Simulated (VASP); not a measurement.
# Nb3Sn in VASP: notebook, part 2 of 2

VASP 6.6.1. The steps go on from the part before.

### 4 Single point, r2SCAN

This run uses another cell than the first one, of 18.42 Å³/atom.

POSCAR reads:

```
Nb3Sn
1.0
    5.2821000000      0.0000000000      0.0000000000
    0.0000000000      5.2821000000      0.0000000000
    0.0000000000      0.0000000000      5.2821000000
Sn Nb
2 6
Direct
    0.5000000000      0.5000000000      0.5000000000
    0.0000000000      0.0000000000      0.0000000000
    0.0000000000      0.5000000000      0.2500000000
    0.0000000000      0.5000000000      0.7500000000
    0.5000000000      0.2500000000      0.0000000000
    0.7500000000      0.0000000000      0.5000000000
    0.5000000000      0.7500000000      0.0000000000
    0.2500000000      0.0000000000      0.5000000000
```

INCAR.step1 reads:

```
PREC = Accurate ; ENCUT = 520
ISMEAR = -1 ; SIGMA = 0.05
LREAL = F ; LASPH = T
NELM = 100 ; NBANDS = 63
GGA = PE ; ALGO = Normal
EDIFF = 1E-4 ; LWAVE = T
LCHARG = F
```

INCAR.step2 reads:

```
PREC = Accurate ; ENCUT = 520
EDIFF = 1E-6 ; ISMEAR = -1
SIGMA = 0.05 ; LREAL = F
LASPH = T ; NELM = 100
ALGO = Normal ; ISIF = 2
LWAVE = F ; LCHARG = T
METAGGA = R2SCAN ; LMIXTAU = T
LELF = T ; LVHAR = T
NBANDS = 63 ; ISTART = 1
```

KPOINTS reads:

```
regular mesh
0
Gamma
  5 5 5
```

Potentials or basis: VASP PAW PBE potentials, release 64 (Sn_d, Nb_sv).

On the command line:

```
cat potpaw_PBE.64/Sn_d/POTCAR potpaw_PBE.64/Nb_sv/POTCAR > POTCAR
cp INCAR.step1 INCAR
mpirun -np 1 vasp_std > vasp.out
cp INCAR.step2 INCAR
mpirun -np 1 vasp_std > vasp.out
```

OUTCAR:

```text
PREC = Accurate
   ENCUT = 520
   EDIFF = 1E-6
   ISMEAR = -1
   LREAL = F
   LASPH = T
   NELM = 100
   ISIF = 2
   METAGGA = R2SCAN
   ISTART = 1

 ion  position               nearest neighbor table
   1  0.500  0.500  0.500-   3 2.95   4 2.95   5 2.95   6 2.95   7 2.95   8 2.95   5 2.95   7 2.95
                             6 2.95   8 2.95   3 2.95   4 2.95
   2  0.000  0.000  0.000-   3 2.95   4 2.95   5 2.95   6 2.95   7 2.95   8 2.95   6 2.95   8 2.95
                             3 2.95   4 2.95   5 2.95   7 2.95
   3  0.000  0.500  0.250-   4 2.64   4 2.64   1 2.95   2 2.95   2 2.95   1 2.95
   4  0.000  0.500  0.750-   3 2.64   3 2.64   1 2.95   2 2.95   2 2.95   1 2.95
   5  0.500  0.250  0.000-   7 2.64   7 2.64   1 2.95   1 2.95   2 2.95   2 2.95
   6  0.750  0.000  0.500-   8 2.64   8 2.64   1 2.95   2 2.95   1 2.95   2 2.95
   7  0.500  0.750  0.000-   5 2.64   5 2.64   1 2.95   1 2.95   2 2.95   2 2.95
   8  0.250  0.000  0.500-   6 2.64   6 2.64   1 2.95   2 2.95   1 2.95   2 2.95

  LATTYP: Found a simple cubic cell.
 ALAT       =     5.2821000000

  Lattice vectors:

 A1 = (   5.2821000000,   0.0000000000,   0.0000000000)
 A2 = (   0.0000000000,   5.2821000000,   0.0000000000)
 A3 = (   0.0000000000,   0.0000000000,   5.2821000000)

Analysis of symmetry for initial positions (statically):
=====================================================================
 Subroutine PRICEL returns:
 Original cell was already a primitive cell.

 Routine SETGRP: Setting up the symmetry group for a
 simple cubic supercell.

 Subroutine GETGRP returns: Found 48 space group operations
 (whereof 24 operations were pure point group operations)
 out of a pool of 48 trial point group operations.

The static configuration has the point symmetry T_h .
 The point group associated with its full space group is O_h .

Analysis of symmetry for dynamics (positions and initial velocities):
=====================================================================
 Subroutine PRICEL returns:
 Original cell was already a primitive cell.

 Routine SETGRP: Setting up the symmetry group for a
 simple cubic supercell.

 Subroutine GETGRP returns: Found 48 space group operations
 (whereof 24 operations were pure point group operations)
 out of a pool of 48 trial point group operations.

The dynamic configuration has the point symmetry T_h .
 The point group associated with its full space group is O_h .

 Subroutine INISYM returns: Found 48 space group operations
 (whereof 24 operations are pure point group operations),
 and found     1 'primitive' translations

----------------------------------------------------------------------------------------

                                     Primitive cell

  volume of cell :     147.3737

  direct lattice vectors                    reciprocal lattice vectors
     5.282100000  0.000000000  0.000000000     0.189318642  0.000000000  0.000000000
     0.000000000  5.282100000  0.000000000     0.000000000  0.189318642  0.000000000
     0.000000000  0.000000000  5.282100000     0.000000000  0.000000000  0.189318642

  length of vectors
[... 53 lines left out ...]
  0.400000  0.000000  0.000000      6.000000
  0.200000  0.200000  0.000000     12.000000
  0.400000  0.200000  0.000000     24.000000
  0.400000  0.400000  0.000000     12.000000
  0.200000  0.200000  0.200000      8.000000
  0.400000  0.200000  0.200000     24.000000
  0.400000  0.400000  0.200000     24.000000
  0.400000  0.400000  0.400000      8.000000
   k-points           NKPTS =     10   k-points in BZ     NKDIM =     10   number of bands    NBANDS=     63
   number of dos      NEDOS =    301   number of ions     NIONS =      8
   total plane-waves  NPLWV =  64000
   dimension x,y,z NGX =    40 NGY =   40 NGZ =   40
   dimension x,y,z NGXF=    80 NGYF=   80 NGZF=   80
   ions per type =               2   6
   NGX,Y,Z   is equivalent  to a cutoff of  12.59, 12.59, 12.59 a.u.
   NGXF,Y,Z  is equivalent  to a cutoff of  25.18, 25.18, 25.18 a.u.
 SYSTEM =  unknown system
   PREC   = accura    normal or accurate (medium, high low for compatibility)
   ISTART =      1    job   : 0-new  1-cont  2-samecut
   ICHARG =      0    charge: 1-file 2-atom 10-const
   ISPIN  =      1    spin polarized calculation?
   LNONCOLLINEAR =      F non collinear calculations
   LSORBIT =      F    spin-orbit coupling
   LASPH  =      T    aspherical Exc in radial PAW
   ENCUT  =  520.0 eV  38.22 Ry    6.18 a.u.   9.82  9.82  9.82*2*pi/ulx,y,z
   NELM   =    100;   NELMIN=  2; NELMDL=  0     # of ELM steps
   EDIFF  = 0.1E-05   stopping-criterion for ELM
   LREAL  =      F    real-space projection
   EDIFFG = 0.1E-04   stopping-criterion for IOM
   NSW    =      0    number of steps for IOM
   IBRION =     -1    ionic relax: 0-MD 1-quasi-New 2-CG
   NFREE  =      0    steps in history (QN), initial steepest desc. (CG)
   ISIF   =      2    stress and relaxation
   ISYM   =      2    0-nonsym 1-usesym 2-fastsym
   POTIM  = 0.5000    time-step for ionic-motion
   TEBEG  =    0.0;   TEEND  =   0.0 temperature during run
   PSTRESS=    0.0 pullay stress
   NELECT =     106.0000    total number of electrons
   NUPDOWN=      -1.0000    fix difference up-down
   EMIN   =  10.00;   EMAX   =-10.00  energy-range for DOS
   EFERMI =   0.00;   METHOD = LEGACY
   ISMEAR =    -1;   SIGMA  =   0.05  broadening in eV -4-tet -1-fermi 0-gaus
   EFERMI_NEDOS =   21; number of points for ismear=-14 and -15
   IALGO  =     38    algorithm
   IMIX   =      4    mixing-type and parameters
     AMIX     =   0.40;   BMIX     =  1.00
     AMIX_MAG =   1.60;   BMIX_MAG =  1.00
  volume/ion in A,a.u.               =      18.42       124.32
  Fermi-wavevector in a.u.,A,eV,Ry     =   1.466798  2.771845 29.272866  2.151495
  Thomas-Fermi vector in A             =   2.582492
   LORBIT       =      0    0 simple, 1 ext, 2 COOP (PROOUT), +10 PAW based schemes
   METAGGA = R2SCAN    functional components
   LHFCALC =     F    Hartree Fock is set to
   AEXX    =    0.0000 exact exchange contribution
   IVDW    =     0    specifies the selected vdW correction
   LEPSILON=     F    determine dielectric tensor
   LRPA    =     F    only Hartree local field effects (RPA)
 non-spin polarized calculation
  energy-cutoff  :      520.00
  volume of cell :      147.37
 maximum number of plane-waves:      3984
 NGX is ok and might be reduce to    40

 number of electron     106.0000023 magnetization

 Free energy of the ion-electron system (eV)
  ---------------------------------------------------
  ext. energy  EPLUGINS =         0.00000000
  ---------------------------------------------------
  free energy    TOTEN  =      -200.35625214 eV

  energy without entropy =     -200.24874179  energy(sigma->0) =     -200.30249696

 E-fermi :  11.3998     XC(G=0): -13.4943

 val. band max:       11.3909389916   @ k =   0.4000   0.4000   0.4000
 cond. band min:      11.4072308691   @ k =   0.4000   0.4000   0.4000
 fundamental gap:      0.0162918776
 Fermi energy:        11.3997514649

 k-point     1 :       0.0000    0.0000    0.0000
  band No.  band energies     occupation
      1     -44.9646      2.00000
      2     -44.8831      2.00000
      3     -44.8831      2.00000
      4     -44.6411      2.00000
      5     -44.6411      2.00000
      6     -44.6411      2.00000
[... 649 lines left out ...]
     62      14.1282      0.00000
     63      14.3732      0.00000

------------------------ aborting loop because EDIFF is reached ----------------------------------------

  FORCE on cell =-STRESS in cart. coord.  units (eV):
  Direction    XX          YY          ZZ          XY          YZ          ZX
  --------------------------------------------------------------------------------------
  -------------------------------------------------------------------------------------
  Total        1.9559510      1.9559510      1.9559510     -0.0000000      0.0000000      0.0000000
  in kB       21.2641825     21.2641825     21.2641825     -0.0000000      0.0000000      0.0000000
  external PRESSURE =      21.2641825 kB  Pullay stress =       0.0000000 kB

 VOLUME and BASIS-vectors are now :
 -----------------------------------------------------------------------------
  energy-cutoff  :      520.00
  volume of cell :      147.37
      direct lattice vectors                 reciprocal lattice vectors
     5.282100000  0.000000000  0.000000000     0.189318642  0.000000000  0.000000000
     0.000000000  5.282100000  0.000000000     0.000000000  0.189318642  0.000000000
     0.000000000  0.000000000  5.282100000     0.000000000  0.000000000  0.189318642

 POSITION                                       TOTAL-FORCE (eV/Angst)
 -----------------------------------------------------------------------------------
      2.64105      2.64105      2.64105        -0.000000     -0.000000     -0.000000
      0.00000      0.00000      0.00000        -0.000000     -0.000000     -0.000000
      0.00000      2.64105      1.32052         0.000000     -0.000000     -0.000000
      0.00000      2.64105      3.96157        -0.000000      0.000000     -0.000000
      2.64105      1.32052      0.00000        -0.000000      0.000000      0.000000
      3.96157      0.00000      2.64105        -0.000000      0.000000      0.000000
      2.64105      3.96157      0.00000         0.000000     -0.000000     -0.000000
      1.32052      0.00000      2.64105         0.000000     -0.000000     -0.000000
 -----------------------------------------------------------------------------------
    total drift:                                0.000000     -0.000000      0.000000

  FREE ENERGIE OF THE ION-ELECTRON SYSTEM (eV)
  ---------------------------------------------------
  free  energy   TOTEN  =      -200.3562521351 eV

  energy  without entropy=     -200.2487417896  energy(sigma->0) =     -200.30249696
```

Wall time 6.6 min (1 thread of Intel Xeon Platinum 8259CL at 2.50GHz (Skylake/Cascade Lake), shared host); peak memory 0.28 GiB.

Results:

* Free energy: -200.3563 eV
* Pressure: 2.1 GPa
* Band gap on the k mesh: zero (bands 53 and 54 overlap by 0.13 eV)

Caveat: the PAW data sets were made with another functional, which shifts forces and pressure a little; spin-orbit coupling is left out, which moves the levels of the heavy elements.

### 5 Summary

| level | cell | k mesh | cutoff (eV) | second try | gap on the mesh (eV) | pressure (GPa) |
| --- | --- | --- | --- | --- | --- | --- |
| PBEsol | a = 5.282, b = 5.282, c = 5.493 Å, 8 atoms, atomic positions A | 4 × 4 × 4 | 590 | not_converged | none | -8.4 |
| PBEsol | a = 5.282, b = 5.282, c = 5.176 Å, 8 atoms, atomic positions B | 4 × 4 × 5 | 590 | not_converged | none | 1.1 |
| r2SCAN | a = 5.282 Å, 8 atoms, atomic positions C | 5 × 5 × 5 | 520 | - | none | 2.1 |

Alike in all rows: task single point; potentials or basis VASP PAW PBE potentials, release 64 (Sn_d, Nb_sv); no spin polarisation; smearing fermi-dirac 0.05 eV.

Caveats: the PAW data sets were made with another functional, which shifts forces and pressure a little; spin-orbit coupling is left out, which moves the levels of the heavy elements; the cell stands under tension (at least some runs).

Total energies depend on the potentials used, so only differences within one code and one set of settings carry meaning.

The gap in the log of VASP goes by the Fermi energy; the results here count the filled bands.